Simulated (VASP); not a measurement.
# NaW (P4/mmm) in VASP: single point with PBE

Aim: the single point of NaW with PBE.

Program: VASP 6.6.1. These are calculated values, not measurements. Logs are shortened: lines on timing, memory, paths and dates and some standing lists are left out, and cuts for length are marked.

**1. The cell of the first run**

Symmetry: P4/mmm, No. 123, tetragonal system. Conventional cell: a = 2.622 Å, b = 2.622 Å, c = 5.566 Å, α = 90.00°, β = 90.00°, γ = 90.00°. Within 3.5 Å of Na (site symmetry 4/mmm) lie 4 Na at 2.62 Å and 8 W at 3.34 Å. Within 3.5 Å of W (site symmetry 4/mmm) lie 4 W at 2.62 Å and 8 Na at 3.34 Å.

The cell was generated, and may not be a known phase.

**2. Single point, PBE**

File INCAR:

```
SYSTEM = NaW
  PREC = Accurate
  ENCUT = 1130
  EDIFF = 1E-6
  ISMEAR = 0
  SIGMA = 0.1
  LREAL = .False.
  LASPH = .True.
  NELM = 120
  ALGO = Normal
  ISIF = 2
  LWAVE = .False.
  LCHARG = .True.
  GGA = PE
  LELF = .True.
  LVHAR = .True.
  NBANDS = 18
  GGA_COMPAT = .False.
```

File KPOINTS:

```
Automatic mesh
0
Gamma
  20 20 10
  0 0 0
```

File POSCAR:

```
NaW
1.0
    2.6224816945      0.0000000000      0.0000000000
    0.0000000000      2.6224816945      0.0000000000
    0.0000000000      0.0000000000      5.5655817638
Na W
1 1
Direct
    0.5000000000      0.5000000000      0.5000000000
    0.0000000000      0.0000000000      0.0000000000
```

Potentials or basis: VASP PAW PBE potentials, release 64 (Na_sv, W_sv).

Run with:

```console
cat potpaw_PBE.64/Na_sv/POTCAR potpaw_PBE.64/W_sv/POTCAR > POTCAR
mpirun -np 1 vasp_std > vasp.out
```

OUTCAR:

```text
SYSTEM = NaW
   PREC = Accurate
   ENCUT = 1130
   EDIFF = 1E-6
   ISMEAR = 0
   LREAL = .False.
   LASPH = .True.
   NELM = 120
   ISIF = 2
   GGA = PE

 ion  position               nearest neighbor table
   1  0.500  0.500  0.500-
   2  0.000  0.000  0.000-

  LATTYP: Found a simple tetragonal cell.
 ALAT       =     2.6224816945
 C/A-ratio  =     2.1222576217

  Lattice vectors:

 A1 = (   2.6224816945,   0.0000000000,   0.0000000000)
 A2 = (   0.0000000000,   2.6224816945,   0.0000000000)
 A3 = (   0.0000000000,   0.0000000000,   5.5655817638)

Analysis of symmetry for initial positions (statically):
=====================================================================
 Subroutine PRICEL returns:
 Original cell was already a primitive cell.

 Routine SETGRP: Setting up the symmetry group for a
 simple tetragonal supercell.

 Subroutine GETGRP returns: Found 16 space group operations
 (whereof 16 operations were pure point group operations)
 out of a pool of 16 trial point group operations.

The static configuration has the point symmetry D_4h.

Analysis of symmetry for dynamics (positions and initial velocities):
=====================================================================
 Subroutine PRICEL returns:
 Original cell was already a primitive cell.

 Routine SETGRP: Setting up the symmetry group for a
 simple tetragonal supercell.

 Subroutine GETGRP returns: Found 16 space group operations
 (whereof 16 operations were pure point group operations)
 out of a pool of 16 trial point group operations.

The dynamic configuration has the point symmetry D_4h.

 Subroutine INISYM returns: Found 16 space group operations
 (whereof 16 operations are pure point group operations),
 and found     1 'primitive' translations

----------------------------------------------------------------------------------------

                                     Primitive cell

  volume of cell :      38.2768

  direct lattice vectors                    reciprocal lattice vectors
     2.622481694  0.000000000  0.000000000     0.381318200  0.000000000  0.000000000
     0.000000000  2.622481694  0.000000000     0.000000000  0.381318200  0.000000000
     0.000000000  0.000000000  5.565581764     0.000000000  0.000000000  0.179675736

  length of vectors
     2.622481694  2.622481694  5.565581764     0.381318200  0.381318200  0.179675736

  position of ions in fractional coordinates (direct lattice)
     0.500000000  0.500000000  0.500000000
     0.000000000  0.000000000  0.000000000

  ion indices of the primitive-cell ions
   primitive index   ion index
                 1           1
                 2           2

----------------------------------------------------------------------------------------

 KPOINTS: Automatic mesh

Automatic generation of k-mesh.
 Grid dimensions read from file:
 generate k-points for:   20   20   10

 Generating k-lattice:

  Cartesian coordinates                     Fractional coordinates (reciprocal lattice)
     0.019065910  0.000000000  0.000000000     0.050000000  0.000000000  0.000000000
     0.000000000  0.019065910  0.000000000     0.000000000  0.050000000  0.000000000
     0.000000000  0.000000000  0.017967574     0.000000000  0.000000000  0.100000000

  Length of vectors
     0.019065910  0.019065910  0.017967574

  Shift w.r.t. Gamma in fractional coordinates (k-lattice)
     0.000000000  0.000000000  0.000000000

 Subroutine IBZKPT returns following result:
 ===========================================

 Found    396 irreducible k-points:

 Following reciprocal coordinates:
            Coordinates               Weight
  0.000000  0.000000  0.000000      1.000000
  0.050000  0.000000  0.000000      4.000000
  0.100000  0.000000  0.000000      4.000000
  0.150000  0.000000  0.000000      4.000000
  0.200000  0.000000  0.000000      4.000000
  0.250000  0.000000  0.000000      4.000000
[... 16 lines left out ...]
  0.150000  0.100000  0.000000      8.000000
  0.200000  0.100000  0.000000      8.000000
 [... further k-points ...]
   k-points           NKPTS =    396   k-points in BZ     NKDIM =    396   number of bands    NBANDS=     18
   number of dos      NEDOS =    301   number of ions     NIONS =      2
   total plane-waves  NPLWV =  57600
   dimension x,y,z NGX =    30 NGY =   30 NGZ =   64
   dimension x,y,z NGXF=    60 NGYF=   60 NGZF=  128
   ions per type =               1   1
   NGX,Y,Z   is equivalent  to a cutoff of  19.02, 19.02, 19.12 a.u.
   NGXF,Y,Z  is equivalent  to a cutoff of  38.04, 38.04, 38.23 a.u.
 SYSTEM =  NaW
   PREC   = accura    normal or accurate (medium, high low for compatibility)
   ISTART =      0    job   : 0-new  1-cont  2-samecut
   ICHARG =      2    charge: 1-file 2-atom 10-const
   ISPIN  =      1    spin polarized calculation?
   LNONCOLLINEAR =      F non collinear calculations
   LSORBIT =      F    spin-orbit coupling
   LASPH  =      T    aspherical Exc in radial PAW
   ENCUT  = 1130.0 eV  83.05 Ry    9.11 a.u.   7.19  7.19 15.25*2*pi/ulx,y,z
   NELM   =    120;   NELMIN=  2; NELMDL= -5     # of ELM steps
   EDIFF  = 0.1E-05   stopping-criterion for ELM
   LREAL  =      F    real-space projection
   EDIFFG = 0.1E-04   stopping-criterion for IOM
   NSW    =      0    number of steps for IOM
   IBRION =     -1    ionic relax: 0-MD 1-quasi-New 2-CG
   NFREE  =      0    steps in history (QN), initial steepest desc. (CG)
   ISIF   =      2    stress and relaxation
   ISYM   =      2    0-nonsym 1-usesym 2-fastsym
   POTIM  = 0.5000    time-step for ionic-motion
   TEBEG  =    0.0;   TEEND  =   0.0 temperature during run
   PSTRESS=    0.0 pullay stress
   NELECT =      23.0000    total number of electrons
   NUPDOWN=      -1.0000    fix difference up-down
   EMIN   =  10.00;   EMAX   =-10.00  energy-range for DOS
   EFERMI =   0.00;   METHOD = LEGACY
   ISMEAR =     0;   SIGMA  =   0.10  broadening in eV -4-tet -1-fermi 0-gaus
   EFERMI_NEDOS =   21; number of points for ismear=-14 and -15
   IALGO  =     38    algorithm
   IMIX   =      4    mixing-type and parameters
     AMIX     =   0.40;   BMIX     =  1.00
     AMIX_MAG =   1.60;   BMIX_MAG =  1.00
  volume/ion in A,a.u.               =      19.14       129.15
  Fermi-wavevector in a.u.,A,eV,Ry     =   1.381462  2.610585 25.965865  1.908437
  Thomas-Fermi vector in A             =   2.506244
   LORBIT       =      0    0 simple, 1 ext, 2 COOP (PROOUT), +10 PAW based schemes
   GGA     = PE    functional components
   LHFCALC =     F    Hartree Fock is set to
   AEXX    =    0.0000 exact exchange contribution
   IVDW    =     0    specifies the selected vdW correction
   LEPSILON=     F    determine dielectric tensor
   LRPA    =     F    only Hartree local field effects (RPA)
 non-spin polarized calculation
 Gauss-broadening in eV      SIGMA  =   0.10
  energy-cutoff  :     1130.00
  volume of cell :       38.28
 maximum number of plane-waves:      3336
 NGX is ok and might be reduce to    30

 number of electron      23.0000002 magnetization

 Free energy of the ion-electron system (eV)
  ---------------------------------------------------
  ext. energy  EPLUGINS =         0.00000000
  ---------------------------------------------------
  free energy    TOTEN  =       -12.02064654 eV

  energy without entropy =      -12.01254844  energy(sigma->0) =      -12.01659749

 E-fermi :   5.5259     XC(G=0): -10.4870

 val. band max:        5.5237602019   @ k =   0.3000   0.1000   0.4000
 cond. band min:       5.5275220090   @ k =   0.2500   0.2500   0.0000
 fundamental gap:      0.0037618072
 Fermi energy:         5.5258760761

 k-point     1 :       0.0000    0.0000    0.0000
  band No.  band energies     occupation
      1     -68.0959      2.00000
      2     -46.8128      2.00000
      3     -32.3350      2.00000
      4     -31.6490      2.00000
      5     -31.6490      2.00000
      6     -18.6320      2.00000
[... 10 lines left out ...]
     17      18.6787      0.00000
     18      20.3023      0.00000

 k-point     2 :       0.0500    0.0000    0.0000
  band No.  band energies     occupation
      1     -68.0934      2.00000
      2     -46.8115      2.00000
      3     -32.3314      2.00000
      4     -31.6832      2.00000
      5     -31.6462      2.00000
      6     -18.6305      2.00000
[... 10 lines left out ...]
     17      18.7976      0.00000
     18      19.6865      0.00000

 k-point     3 :       0.1000    0.0000    0.0000
  band No.  band energies     occupation
      1     -68.0863      2.00000
      2     -46.8078      2.00000
      3     -32.3209      2.00000
      4     -31.7816      2.00000
      5     -31.6380      2.00000
      6     -18.6259      2.00000
[... 10 lines left out ...]
     17      18.3714      0.00000
     18      19.1222      0.00000

 k-point     4 :       0.1500    0.0000    0.0000
  band No.  band energies     occupation
      1     -68.0753      2.00000
      2     -46.8021      2.00000
      3     -32.3045      2.00000
      4     -31.9325      2.00000
      5     -31.6251      2.00000
      6     -18.6613      2.00000
[... 375 lines left out ...]
      4     -31.7761      2.00000
      5     -31.7639      2.00000
      6     -18.6198      2.00000
[... 10 lines left out ...]
     17      18.2175      0.00000
     18      19.2486      0.00000

 k-point    23 :       0.1500    0.1000    0.0000
  band No.  band energies     occupation
      1     -68.0658      2.00000
      2     -46.7971      2.00000
      3     -32.2905      2.00000
      4     -31.9206      2.00000
      5     -31.7560      2.00000
      6     -18.6572      2.00000
[... 10 lines left out ...]
     17      17.1372      0.00000
     18      19.1388      0.00000

 k-point    24 :       0.2000    0.1000    0.0000
  band No.  band energies     occupation
      1     -68.0518      2.00000
      2     -46.7899      2.00000
      3     -32.2699      2.00000
      4     -32.1059      2.00000
      5     -31.7391      2.00000
      6     -18.7216      2.00000
[... 10 lines left out ...]
     17      15.8186      0.00000
     18      19.3527      0.00000

 [... further k-points ...]

------------------------ aborting loop because EDIFF is reached ----------------------------------------

  FORCE on cell =-STRESS in cart. coord.  units (eV):
  Direction    XX          YY          ZZ          XY          YZ          ZX
  --------------------------------------------------------------------------------------
  -------------------------------------------------------------------------------------
  Total        0.0300434      0.0300434     -0.0330414      0.0000000      0.0000000      0.0000000
  in kB        1.2575476      1.2575476     -1.3830361      0.0000000      0.0000000      0.0000000
  external PRESSURE =       0.3773530 kB  Pullay stress =       0.0000000 kB

 VOLUME and BASIS-vectors are now :
 -----------------------------------------------------------------------------
  energy-cutoff  :     1130.00
  volume of cell :       38.28
      direct lattice vectors                 reciprocal lattice vectors
     2.622481694  0.000000000  0.000000000     0.381318200  0.000000000  0.000000000
     0.000000000  2.622481694  0.000000000     0.000000000  0.381318200  0.000000000
     0.000000000  0.000000000  5.565581764     0.000000000  0.000000000  0.179675736

 POSITION                                       TOTAL-FORCE (eV/Angst)
 -----------------------------------------------------------------------------------
      1.31124      1.31124      2.78279         0.000000      0.000000      0.000000
      0.00000      0.00000      0.00000         0.000000      0.000000      0.000000
 -----------------------------------------------------------------------------------
    total drift:                                0.000000      0.000000      0.000000

  FREE ENERGIE OF THE ION-ELECTRON SYSTEM (eV)
  ---------------------------------------------------
  free  energy   TOTEN  =       -12.0206465376 eV

  energy  without entropy=      -12.0125484421  energy(sigma->0) =      -12.01659749
```

Wall time 7.7 min (1 thread of AMD EPYC 7R43 (Zen 3), shared host); peak memory 0.83 GiB.

What came out:

```yaml
Free_energy: -12.0206 eV
Pressure: 0.0 GPa
Band_gap_on_the_k_mesh: zero (an odd number of electrons rules out a gap without spin polarisation)
```

Stress tensor (GPa, compression positive):
```
 0.13  0.00  0.00
 0.00  0.13  0.00
 0.00  0.00 -0.14
```

Caveat: spin-orbit coupling is left out, which moves the levels of the heavy elements.
